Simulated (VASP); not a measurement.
# Si4W in VASP: notebook

The runs below take Si4W through single point, with PBE.

Everything below comes from runs of VASP 6.6.1. Logs are shortened: lines on timing, memory, paths and dates and some standing lists are left out, and cuts for length are marked.

## 1. The cell of the first run

Symmetry: I4/mmm, No. 139, tetragonal system. The conventional cell has a = 3.278 Å, b = 3.278 Å, c = 14.558 Å, α = 90.00°, β = 90.00°, γ = 90.00°. Si (site symmetry 4mm) has 9 Si at 2.60 to 3.28 Å and 4 W at 2.66 Å within 3.4 Å. Within 3.1 Å of Si (site symmetry -4m2) lie 8 Si at 2.32 to 2.86 Å. Within 3.5 Å of W (site symmetry 4/mmm) lie 8 Si at 2.66 Å and 4 W at 3.28 Å.

## 2. Single point, PBE

Contents of INCAR:

```
  ALGO = Normal
  EDIFF = 1E-6
  ENCUT = 500
  GGA = PE
  GGA_COMPAT = F
  ISIF = 2
  ISMEAR = 0
  LASPH = T
  LCHARG = F
  LREAL = F
  LWAVE = F
  NBANDS = 23
  NELM = 120
  PREC = Accurate
  SIGMA = 0.2
```

Contents of KPOINTS:

```
k-points
0
Gamma
  6 6 6
```

Contents of POSCAR:

```
Si4W
1.0
   -1.6390536690      1.6390536690      7.2791987632
    1.6390536690     -1.6390536690      7.2791987632
    1.6390536690      1.6390536690     -7.2791987632
Si W
4 1
Direct
    0.5892503712      0.5892503712      0.0000000000
    0.4107496288      0.4107496288      0.0000000000
    0.2500000000      0.7500000000      0.5000000000
    0.7500000000      0.2500000000      0.5000000000
    0.0000000000      0.0000000000      0.0000000000
```

Potentials or basis: VASP PAW PBE potentials, release 64 (Si, W_sv).

The run is started by

```bash
$ cat potpaw_PBE.64/Si/POTCAR potpaw_PBE.64/W_sv/POTCAR > POTCAR
$ mpirun -np 1 vasp_std > vasp.out
```

OUTCAR:

```text
EDIFF = 1E-6
   ENCUT = 500
   GGA = PE
   ISIF = 2
   ISMEAR = 0
   LASPH = T
   LREAL = F
   NELM = 120
   PREC = Accurate

 ion  position               nearest neighbor table
   1  0.589  0.589  0.000-   2 2.60   5 2.66   5 2.66   5 2.66   5 2.66   4 2.86   3 2.86   4 2.86
                             3 2.86
   2  0.411  0.411  0.000-   1 2.60   5 2.66   5 2.66   5 2.66   5 2.66   4 2.86   3 2.86   3 2.86
                             4 2.86
   3  0.250  0.750  0.500-   4 2.32   4 2.32   4 2.32   4 2.32   2 2.86   1 2.86   1 2.86   2 2.86

   4  0.750  0.250  0.500-   3 2.32   3 2.32   3 2.32   3 2.32   2 2.86   1 2.86   1 2.86   2 2.86

   5  0.000  0.000  0.000-   1 2.66   1 2.66   1 2.66   2 2.66   1 2.66   2 2.66   2 2.66   2 2.66

  LATTYP: Found a body centered tetragonal cell.
 ALAT       =     3.2781073380
 C/A-ratio  =     4.4410984832

  Lattice vectors:

 A1 = (  -1.6390536690,   1.6390536690,   7.2791987632)
 A2 = (   1.6390536690,  -1.6390536690,   7.2791987632)
 A3 = (   1.6390536690,   1.6390536690,  -7.2791987632)

Analysis of symmetry for initial positions (statically):
=====================================================================
 Subroutine PRICEL returns:
 Original cell was already a primitive cell.

 Routine SETGRP: Setting up the symmetry group for a
 body centered tetragonal supercell.

 Subroutine GETGRP returns: Found 16 space group operations
 (whereof 16 operations were pure point group operations)
 out of a pool of 16 trial point group operations.

The static configuration has the point symmetry D_4h.

Analysis of symmetry for dynamics (positions and initial velocities):
=====================================================================
 Subroutine PRICEL returns:
 Original cell was already a primitive cell.

 Routine SETGRP: Setting up the symmetry group for a
 body centered tetragonal supercell.

 Subroutine GETGRP returns: Found 16 space group operations
 (whereof 16 operations were pure point group operations)
 out of a pool of 16 trial point group operations.

The dynamic configuration has the point symmetry D_4h.

 Subroutine INISYM returns: Found 16 space group operations
 (whereof 16 operations are pure point group operations),
 and found     1 'primitive' translations

----------------------------------------------------------------------------------------

[... 98 lines left out ...]
   EDIFF  = 0.1E-05   stopping-criterion for ELM
   LREAL  =      F    real-space projection
   EDIFFG = 0.1E-04   stopping-criterion for IOM
   NSW    =      0    number of steps for IOM
   IBRION =     -1    ionic relax: 0-MD 1-quasi-New 2-CG
   NFREE  =      0    steps in history (QN), initial steepest desc. (CG)
   ISIF   =      2    stress and relaxation
   ISYM   =      2    0-nonsym 1-usesym 2-fastsym
   POTIM  = 0.5000    time-step for ionic-motion
   TEBEG  =    0.0;   TEEND  =   0.0 temperature during run
   PSTRESS=    0.0 pullay stress
   NELECT =      30.0000    total number of electrons
   NUPDOWN=      -1.0000    fix difference up-down
   EMIN   =  10.00;   EMAX   =-10.00  energy-range for DOS
   EFERMI =   0.00;   METHOD = LEGACY
   ISMEAR =     0;   SIGMA  =   0.20  broadening in eV -4-tet -1-fermi 0-gaus
   EFERMI_NEDOS =   21; number of points for ismear=-14 and -15
   IALGO  =     38    algorithm
   IMIX   =      4    mixing-type and parameters
     AMIX     =   0.40;   BMIX     =  1.00
     AMIX_MAG =   1.60;   BMIX_MAG =  1.00
  volume/ion in A,a.u.               =      15.64       105.57
  Fermi-wavevector in a.u.,A,eV,Ry     =   1.189429  2.247695 19.248732  1.414742
  Thomas-Fermi vector in A             =   2.325537
   LORBIT       =      0    0 simple, 1 ext, 2 COOP (PROOUT), +10 PAW based schemes
   GGA     = PE    functional components
   LHFCALC =     F    Hartree Fock is set to
   AEXX    =    0.0000 exact exchange contribution
   IVDW    =     0    specifies the selected vdW correction
   LEPSILON=     F    determine dielectric tensor
   LRPA    =     F    only Hartree local field effects (RPA)
 non-spin polarized calculation
 Gauss-broadening in eV      SIGMA  =   0.20
  energy-cutoff  :      500.00
  volume of cell :       78.22
 maximum number of plane-waves:      2004
   NGX = 27   NGY = 27   NGZ = 27

 number of electron      30.0000001 magnetization

 Free energy of the ion-electron system (eV)
  ---------------------------------------------------
  ext. energy  EPLUGINS =         0.00000000
  ---------------------------------------------------
  free energy    TOTEN  =       -32.13362991 eV

  energy without entropy =      -32.07193377  energy(sigma->0) =      -32.10278184

 E-fermi :   9.1745     XC(G=0): -11.3473

 val. band max:        9.1704439821   @ k =  -0.1667   0.1667   0.1667
 cond. band min:       9.1814631837   @ k =   0.5000   0.5000   0.0000
 fundamental gap:      0.0110192016
 Fermi energy:         9.1744774809

 k-point     1 :       0.0000    0.0000    0.0000
  band No.  band energies     occupation
      1     -64.6492      2.00000
      2     -28.8306      2.00000
      3     -28.8306      2.00000
      4     -28.8223      2.00000
      5      -4.3332      2.00000
      6      -1.5659      2.00000
[... 613 lines left out ...]
     22      14.8360      0.00000
     23      14.8783      0.00000

 [... further k-points ...]

------------------------ aborting loop because EDIFF is reached ----------------------------------------

  FORCE on cell =-STRESS in cart. coord.  units (eV):
  Direction    XX          YY          ZZ          XY          YZ          ZX
  --------------------------------------------------------------------------------------
  -------------------------------------------------------------------------------------
  Total       -0.0110933     -0.0110933      0.1936430      0.0000000     -0.0000000      0.0000000
  in kB       -0.2272171     -0.2272171      3.9662712      0.0000000     -0.0000000      0.0000000
  external PRESSURE =       1.1706124 kB  Pullay stress =       0.0000000 kB

 VOLUME and BASIS-vectors are now :
 -----------------------------------------------------------------------------
  energy-cutoff  :      500.00
  volume of cell :       78.22
      direct lattice vectors                 reciprocal lattice vectors
    -1.639053669  1.639053669  7.279198763     0.000000000  0.305054074  0.068688879
     1.639053669 -1.639053669  7.279198763     0.305054074  0.000000000  0.068688879
     1.639053669  1.639053669 -7.279198763     0.305054074  0.305054074  0.000000000

 POSITION                                       TOTAL-FORCE (eV/Angst)
 -----------------------------------------------------------------------------------
      0.00000      0.00000      8.57854        -0.000000     -0.000000      0.002137
      0.00000      0.00000      5.97986         0.000000      0.000000     -0.002137
      1.63905      0.00000      3.63960        -0.000000     -0.000000     -0.000000
      0.00000      1.63905      3.63960        -0.000000     -0.000000      0.000000
      0.00000      0.00000      0.00000        -0.000000     -0.000000     -0.000000
 -----------------------------------------------------------------------------------
    total drift:                                0.000000     -0.000000     -0.000000

  FREE ENERGIE OF THE ION-ELECTRON SYSTEM (eV)
  ---------------------------------------------------
  free  energy   TOTEN  =       -32.1336299127 eV

  energy  without entropy=      -32.0719337743  energy(sigma->0) =      -32.10278184
```

OSZICAR:

```text
N       E                     dE             d eps       ncg     rms          rms(c)
DAV:   1     0.160587640407E+03    0.16059E+03   -0.13305E+04  1380   0.119E+03
DAV:   2    -0.265586009484E+02   -0.18715E+03   -0.17868E+03  1564   0.298E+02
DAV:   3    -0.334864226392E+02   -0.69278E+01   -0.66551E+01  1798   0.506E+01
DAV:   4    -0.335939895192E+02   -0.10757E+00   -0.10737E+00  1625   0.664E+00
DAV:   5    -0.335957978533E+02   -0.18083E-02   -0.18078E-02  1798   0.874E-01    0.196E+01
DAV:   6    -0.326687251107E+02    0.92707E+00   -0.83936E+00  1639   0.160E+01    0.645E+00
DAV:   7    -0.323516548426E+02    0.31707E+00   -0.56683E+00  1652   0.107E+01    0.556E+00
DAV:   8    -0.321341862637E+02    0.21747E+00   -0.60730E-01  1626   0.452E+00    0.145E+00
DAV:   9    -0.321350733602E+02   -0.88710E-03   -0.87032E-02  1764   0.150E+00    0.538E-01
DAV:  10    -0.321337554793E+02    0.13179E-02   -0.44276E-03  1641   0.411E-01    0.239E-01
DAV:  11    -0.321336581951E+02    0.97284E-04   -0.75194E-04  1704   0.153E-01    0.947E-02
DAV:  12    -0.321336310463E+02    0.27149E-04   -0.27804E-04  1684   0.905E-02    0.274E-02
DAV:  13    -0.321336298848E+02    0.11614E-05   -0.23403E-05  1668   0.282E-02    0.115E-02
DAV:  14    -0.321336299127E+02   -0.27835E-07   -0.23389E-06  1236   0.804E-03
   1 F= -.32133630E+02 E0= -.32102782E+02  d E =-.616961E-01
```

It took 2.4 min on 1 thread of Intel Xeon (Emerald Rapids), shared host; peak memory 0.42 GiB.

Results:

```
Free energy            : -32.1336 eV
Pressure               : 0.1 GPa
Band gap on the k mesh : zero (bands 15 and 16 overlap by 1.39 eV)
```

Forces on the atoms (eV/Å):
```
Si   0.000  0.000  0.002
Si   0.000  0.000 -0.002
Si   0.000  0.000  0.000
Si   0.000  0.000  0.000
W    0.000  0.000  0.000
```

Levels at points of the mesh, in eV from the Fermi level:
```tsv
k point	band 13	band 14	band 15	band 16	band 17	band 18
(0.00, 0.00, 0.00)	-0.32	-0.32	0.90	1.21	1.50	1.50
(0.50, 0.00, 0.00)	-1.10	-0.19	0.30	1.20	1.42	2.72
(0.50, 0.50, 0.00)	-3.35	-2.44	-1.59	0.01	0.59	1.03
(0.50, 0.50, 0.50)	-0.82	-0.40	0.90	1.47	1.64	2.19
```

Caveat: spin-orbit coupling is left out, which moves the levels of the heavy elements.

## 3. Single point, PBE

This run uses another cell than the first one, of 17.86 Å³/atom.

Contents of INCAR:

```
SYSTEM = Si4W
  PREC = Accurate
  ENCUT = 500
  EDIFF = 1E-6
  ISMEAR = 0
  SIGMA = 0.2
  LREAL = .False.
  LASPH = .True.
  NELM = 120
  ALGO = Normal
  ISIF = 2
  LWAVE = .False.
  LCHARG = .True.
  GGA = PE
  LELF = .True.
  LVHAR = .True.
  NBANDS = 23
  GGA_COMPAT = .False.
```

Contents of KPOINTS:

```
Automatic mesh
0
Gamma
  5 5 5
  0 0 0
```

Contents of POSCAR:

```
Si4W
1.0
   -2.4213703379      2.4231488970      3.8059230450
    2.4213703379     -2.4231488970      3.8059230450
    2.4213703379      2.4231488970     -3.8059230450
Si W
4 1
Direct
    0.5000000000      0.5000000000      0.0000000000
    0.8268759620      0.3268759620      0.5000000000
    0.1731240380      0.6731240380      0.5000000000
    0.0000000000      0.0000000000      0.0000000000
    0.5000000000      0.0000000000      0.5000000000
```

Potentials or basis: VASP PAW PBE potentials, release 64 (Si, W_sv).

The run is started by

```bash
$ cat potpaw_PBE.64/Si/POTCAR potpaw_PBE.64/W_sv/POTCAR > POTCAR
$ mpirun -np 1 vasp_std > vasp.out
```

Wall time 48 s (1 thread of Intel Xeon (Emerald Rapids), shared host); peak memory 0.26 GiB.

It converged, with:

```
Free energy            : -31.4228 eV
Pressure               : 0.0 GPa
Band gap on the k mesh : zero (bands 15 and 16 overlap by 1.99 eV)
```

Forces in eV/Å, atoms in the order of the input:
```
Si   0.000  0.000  0.000
Si   0.000  0.000  0.003
Si   0.000  0.000 -0.003
Si   0.000  0.000  0.000
W    0.000  0.000  0.000
```

Stress tensor (GPa, compression positive):
```
 0.01  0.00  0.00
 0.00 -0.12  0.00
 0.00  0.00 -0.02
```

Levels at points of the mesh, in eV from the Fermi level:
```
           k point  band 11  band 12  band 13  band 14  band 15  band 16  band 17  band 18  band 19  band 20
(0.00, 0.00, 0.00)    -3.62    -3.07    -3.07    -1.59    -1.30    -1.00     0.39     0.40     2.33     2.54
```

Caveat: spin-orbit coupling is left out, which moves the levels of the heavy elements.

The gap in the log of VASP goes by the Fermi energy; the results here count the filled bands.